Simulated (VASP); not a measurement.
# BP (R3m) in VASP: a series of runs

Runs on BP. Level: PBE. Tasks: single point.

All numbers are computed with VASP 6.6.1; they aren't measurements. Logs are shortened: lines on timing, memory, paths and dates and some standing lists are left out, and cuts for length are marked.

### Step 1. The cell of the first run

The structure is trigonal, space group R3m (No. 160). Conventional cell: a = 3.080 Å, b = 3.080 Å, c = 7.918 Å, α = 90.00°, β = 90.00°, γ = 120.00°. B (site symmetry 3m) has 4 P at 1.90 to 1.96 Å within 2.5 Å. Within 2.5 Å of P (site symmetry 3m) lie 4 B at 1.90 to 1.96 Å.

### Step 2. Single point, PBE (epitaxial 111 strain -4.0%)

The input, INCAR:

```
  PREC = Accurate
  ENCUT = 520
  EDIFF = 1E-6
  ISMEAR = 0
  SIGMA = 0.01
  LREAL = F
  LASPH = T
  NELM = 100
  ALGO = Normal
  ISIF = 2
  LWAVE = F
  LCHARG = F
  GGA = PE
  NBANDS = 11
```

The input, KPOINTS:

```
Automatic mesh
0
Gamma
  6 6 6
```

The input, POSCAR:

```
BP
1.0
    0.0720737005      2.2496567426      2.2496567426
    2.2496567426      0.0720737005      2.2496567426
    2.2496567426      2.2496567426      0.0720737005
B P
1 1
Direct
    0.0014978464      0.0014978464      0.0014978464
    0.2485021536      0.2485021536      0.2485021536
```

Potentials or basis: VASP PAW PBE potentials, release 64 (B, P).

The run is started by

```bash
$ cat potpaw_PBE.64/B/POTCAR potpaw_PBE.64/P/POTCAR > POTCAR
$ mpirun -np 1 vasp_std > vasp.out
```

OUTCAR:

```text
PREC = Accurate
   ENCUT = 520
   EDIFF = 1E-6
   ISMEAR = 0
   LREAL = F
   LASPH = T
   NELM = 100
   ISIF = 2
   GGA = PE

 ion  position               nearest neighbor table
   1  0.001  0.001  0.001-   2 1.90   2 1.90   2 1.90   2 1.96
   2  0.249  0.249  0.249-   1 1.90   1 1.90   1 1.90   1 1.96

  LATTYP: Found a trigonal (rhomboedric) cell.
 ALAT       =     3.1823113514
 COS(alpha) =     0.5317647389

  Lattice vectors:

 A1 = (   0.0720737005,   2.2496567426,   2.2496567426)
 A2 = (   2.2496567426,   0.0720737005,   2.2496567426)
 A3 = (   2.2496567426,   2.2496567426,   0.0720737005)

Analysis of symmetry for initial positions (statically):
=====================================================================
 Subroutine PRICEL returns:
 Original cell was already a primitive cell.

 Routine SETGRP: Setting up the symmetry group for a
 trigonal (rhombohedral) supercell.

 Subroutine GETGRP returns: Found  6 space group operations
 (whereof  6 operations were pure point group operations)
 out of a pool of 12 trial point group operations.

The static configuration has the point symmetry C_3v.

Analysis of symmetry for dynamics (positions and initial velocities):
=====================================================================
 Subroutine PRICEL returns:
 Original cell was already a primitive cell.

 Routine SETGRP: Setting up the symmetry group for a
 trigonal (rhombohedral) supercell.

 Subroutine GETGRP returns: Found  6 space group operations
 (whereof  6 operations were pure point group operations)
 out of a pool of 12 trial point group operations.

The dynamic configuration has the point symmetry C_3v.

 Subroutine INISYM returns: Found  6 space group operations
 (whereof  6 operations are pure point group operations),
 and found     1 'primitive' translations

----------------------------------------------------------------------------------------

                                     Primitive cell

  volume of cell :      21.6769

  direct lattice vectors                    reciprocal lattice vectors
     0.072073701  2.249656743  2.249656743    -0.233232498  0.225992239  0.225992239
     2.249656743  0.072073701  2.249656743     0.225992239 -0.233232498  0.225992239
     2.249656743  2.249656743  0.072073701     0.225992239  0.225992239 -0.233232498

  length of vectors
     3.182311351  3.182311351  3.182311351     0.395654372  0.395654372  0.395654372

  position of ions in fractional coordinates (direct lattice)
     0.001497846  0.001497846  0.001497846
     0.248502154  0.248502154  0.248502154

  ion indices of the primitive-cell ions
   primitive index   ion index
                 1           1
                 2           2

----------------------------------------------------------------------------------------

 KPOINTS: Automatic mesh

Automatic generation of k-mesh.
 Grid dimensions read from file:
 generate k-points for:    6    6    6

 Generating k-lattice:

  Cartesian coordinates                     Fractional coordinates (reciprocal lattice)
    -0.038872083  0.037665373  0.037665373     0.166666667  0.000000000  0.000000000
     0.037665373 -0.038872083  0.037665373     0.000000000  0.166666667  0.000000000
     0.037665373  0.037665373 -0.038872083     0.000000000  0.000000000  0.166666667

  Length of vectors
     0.065942395  0.065942395  0.065942395

  Shift w.r.t. Gamma in fractional coordinates (k-lattice)
     0.000000000  0.000000000  0.000000000

 Subroutine IBZKPT returns following result:
 ===========================================

 Found     32 irreducible k-points:

 Following reciprocal coordinates:
            Coordinates               Weight
  0.000000  0.000000  0.000000      1.000000
  0.166667  0.000000  0.000000      6.000000
  0.333333  0.000000 -0.000000      6.000000
  0.500000  0.000000  0.000000      3.000000
  0.166667  0.166667 -0.000000      6.000000
  0.333333  0.166667 -0.000000     12.000000
[... 16 lines left out ...]
  0.500000  0.500000  0.166667      6.000000
 -0.333333  0.500000  0.166667     12.000000
 [... further k-points ...]
   k-points           NKPTS =     32   k-points in BZ     NKDIM =     32   number of bands    NBANDS=     11
   number of dos      NEDOS =    301   number of ions     NIONS =      2
   total plane-waves  NPLWV =  13824
   dimension x,y,z NGX =    24 NGY =   24 NGZ =   24
   dimension x,y,z NGXF=    48 NGYF=   48 NGZF=   48
   ions per type =               1   1
   NGX,Y,Z   is equivalent  to a cutoff of  12.54, 12.54, 12.54 a.u.
   NGXF,Y,Z  is equivalent  to a cutoff of  25.08, 25.08, 25.08 a.u.
 SYSTEM =  unknown system
   PREC   = accura    normal or accurate (medium, high low for compatibility)
   ISTART =      0    job   : 0-new  1-cont  2-samecut
   ICHARG =      2    charge: 1-file 2-atom 10-const
   ISPIN  =      1    spin polarized calculation?
   LNONCOLLINEAR =      F non collinear calculations
   LSORBIT =      F    spin-orbit coupling
   LASPH  =      T    aspherical Exc in radial PAW
   ENCUT  =  520.0 eV  38.22 Ry    6.18 a.u.   5.92  5.92  5.92*2*pi/ulx,y,z
   NELM   =    100;   NELMIN=  2; NELMDL= -5     # of ELM steps
   EDIFF  = 0.1E-05   stopping-criterion for ELM
   LREAL  =      F    real-space projection
   EDIFFG = 0.1E-04   stopping-criterion for IOM
   NSW    =      0    number of steps for IOM
   IBRION =     -1    ionic relax: 0-MD 1-quasi-New 2-CG
   NFREE  =      0    steps in history (QN), initial steepest desc. (CG)
   ISIF   =      2    stress and relaxation
   ISYM   =      2    0-nonsym 1-usesym 2-fastsym
   POTIM  = 0.5000    time-step for ionic-motion
   TEBEG  =    0.0;   TEEND  =   0.0 temperature during run
   PSTRESS=    0.0 pullay stress
   NELECT =       8.0000    total number of electrons
   NUPDOWN=      -1.0000    fix difference up-down
   EMIN   =  10.00;   EMAX   =-10.00  energy-range for DOS
   EFERMI =   0.00;   METHOD = LEGACY
   ISMEAR =     0;   SIGMA  =   0.01  broadening in eV -4-tet -1-fermi 0-gaus
   EFERMI_NEDOS =   21; number of points for ismear=-14 and -15
   IALGO  =     38    algorithm
   IMIX   =      4    mixing-type and parameters
     AMIX     =   0.40;   BMIX     =  1.00
     AMIX_MAG =   1.60;   BMIX_MAG =  1.00
  volume/ion in A,a.u.               =      10.84        73.14
  Fermi-wavevector in a.u.,A,eV,Ry     =   1.174282  2.219071 18.761588  1.378938
  Thomas-Fermi vector in A             =   2.310681
   LORBIT       =      0    0 simple, 1 ext, 2 COOP (PROOUT), +10 PAW based schemes
   GGA     = PE    functional components
   LHFCALC =     F    Hartree Fock is set to
   AEXX    =    0.0000 exact exchange contribution
   IVDW    =     0    specifies the selected vdW correction
   LEPSILON=     F    determine dielectric tensor
   LRPA    =     F    only Hartree local field effects (RPA)
 non-spin polarized calculation
 Gauss-broadening in eV      SIGMA  =   0.01
  energy-cutoff  :      520.00
  volume of cell :       21.68
 maximum number of plane-waves:       598
   NGX = 11   NGY = 11   NGZ = 11

 number of electron       8.0000000 magnetization

 Free energy of the ion-electron system (eV)
  ---------------------------------------------------
  ext. energy  EPLUGINS =         0.00000000
  ---------------------------------------------------
  free energy    TOTEN  =       -12.78559486 eV

  energy without entropy =      -12.78559486  energy(sigma->0) =      -12.78559486

 E-fermi :   8.6036     XC(G=0): -11.2308

 val. band max:        8.5369179001   @ k =   0.0000   0.0000   0.0000
 cond. band min:       9.3168797938   @ k =   0.5000   0.5000  -0.0000
 fundamental gap:      0.7799618938
 Fermi energy:         8.6036400319

 k-point     1 :       0.0000    0.0000    0.0000
  band No.  band energies     occupation
      1      -7.8014      2.00000
      2       7.9755      2.00000
      3       8.5369      2.00000
      4       8.5369      2.00000
      5      11.2179      0.00000
      6      12.1620      0.00000
      7      12.1620      0.00000
      8      17.0063      0.00000
      9      20.4494      0.00000
     10      20.7149      0.00000
     11      20.7149      0.00000

 k-point     2 :       0.1667    0.0000    0.0000
  band No.  band energies     occupation
      1      -7.2575      2.00000
      2       5.5604      2.00000
      3       7.3333      2.00000
      4       7.7616      2.00000
      5      12.2081      0.00000
      6      12.7453      0.00000
      7      13.1242      0.00000
      8      18.0152      0.00000
      9      19.1960      0.00000
     10      19.5909      0.00000
     11      21.7896      0.00000

 k-point     3 :       0.3333    0.0000   -0.0000
  band No.  band energies     occupation
      1      -5.6917      2.00000
      2       1.3882      2.00000
      3       6.5468      2.00000
      4       6.8353      2.00000
      5      12.3743      0.00000
      6      13.0909      0.00000
      7      13.4890      0.00000
      8      18.6795      0.00000
      9      19.9988      0.00000
     10      21.0169      0.00000
     11      22.7443      0.00000

 k-point     4 :       0.5000    0.0000    0.0000
  band No.  band energies     occupation
      1      -4.0364      2.00000
      2      -1.2165      2.00000
      3       6.2777      2.00000
      4       6.5013      2.00000
      5      12.2353      0.00000
      6      12.9050      0.00000
      7      13.2400      0.00000
      8      18.5943      0.00000
      9      22.5463      0.00000
     10      24.1727      0.00000
     11      24.4092      0.00000
[... 239 lines left out ...]
 k-point    22 :      -0.1667    0.3333    0.1667
  band No.  band energies     occupation
      1      -4.3284      2.00000
      2       1.5449      2.00000
      3       3.0640      2.00000
      4       4.8037      2.00000
      5      12.1702      0.00000
      6      13.8280      0.00000
      7      14.9901      0.00000
      8      18.1579      0.00000
      9      21.6700      0.00000
     10      22.8343      0.00000
     11      27.3059      0.00000

 k-point    23 :       0.5000    0.5000    0.1667
  band No.  band energies     occupation
      1      -3.5361      2.00000
      2       0.6100      2.00000
      3       2.6224      2.00000
      4       4.7298      2.00000
      5      10.4979      0.00000
      6      12.2944      0.00000
      7      19.0634      0.00000
      8      19.7718      0.00000
      9      22.5480      0.00000
     10      23.6188      0.00000
     11      26.8303      0.00000

 k-point    24 :      -0.3333    0.5000    0.1667
  band No.  band energies     occupation
      1      -2.3049      2.00000
      2      -0.2010      2.00000
      3       2.5693      2.00000
      4       2.8719      2.00000
      5      11.9580      0.00000
      6      13.1450      0.00000
      7      17.6486      0.00000
      8      18.9891      0.00000
      9      21.7717      0.00000
     10      25.2874      0.00000
     11      25.7215      0.00000

 [... further k-points ...]
[... 5 lines left out ...]
  --------------------------------------------------------------------------------------
  -------------------------------------------------------------------------------------
  Total        2.1039249      2.1039249      2.1039249     -0.9407887     -0.9407887     -0.9407887
  in kB      155.5046412    155.5046412    155.5046412    -69.5352811    -69.5352811    -69.5352811
  external PRESSURE =     155.5046412 kB  Pullay stress =       0.0000000 kB

 VOLUME and BASIS-vectors are now :
 -----------------------------------------------------------------------------
  energy-cutoff  :      520.00
  volume of cell :       21.68
      direct lattice vectors                 reciprocal lattice vectors
     0.072073701  2.249656743  2.249656743    -0.233232498  0.225992239  0.225992239
     2.249656743  0.072073701  2.249656743     0.225992239 -0.233232498  0.225992239
     2.249656743  2.249656743  0.072073701     0.225992239  0.225992239 -0.233232498

 POSITION                                       TOTAL-FORCE (eV/Angst)
 -----------------------------------------------------------------------------------
      0.00685      0.00685      0.00685         0.011716      0.011716      0.011716
      1.13600      1.13600      1.13600        -0.011716     -0.011716     -0.011716
 -----------------------------------------------------------------------------------
    total drift:                                0.000014      0.000014      0.000014

  FREE ENERGIE OF THE ION-ELECTRON SYSTEM (eV)
  ---------------------------------------------------
  free  energy   TOTEN  =       -12.7855948558 eV

  energy  without entropy=      -12.7855948558  energy(sigma->0) =      -12.78559486
```

Run time: 11 s. Hardware: 1 thread of Intel Xeon 8259CL, shared host; peak memory 0.13 GiB.

Results:

- Free energy: -12.7856 eV
- Pressure: 15.6 GPa
- Largest force: 0.020 eV/Å
- Band gap on the k mesh: 0.78 eV, indirect (least direct gap 2.68 eV)

Forces in eV/Å, atoms in the order of the input:
```
B    0.012  0.012  0.012
P   -0.012 -0.012 -0.012
```

Caveat: the cell differs from its parent crystal (epitaxial 111 strain -4.0%). A k mesh can miss the band edges.

(Part 1 of 2 ends here.)
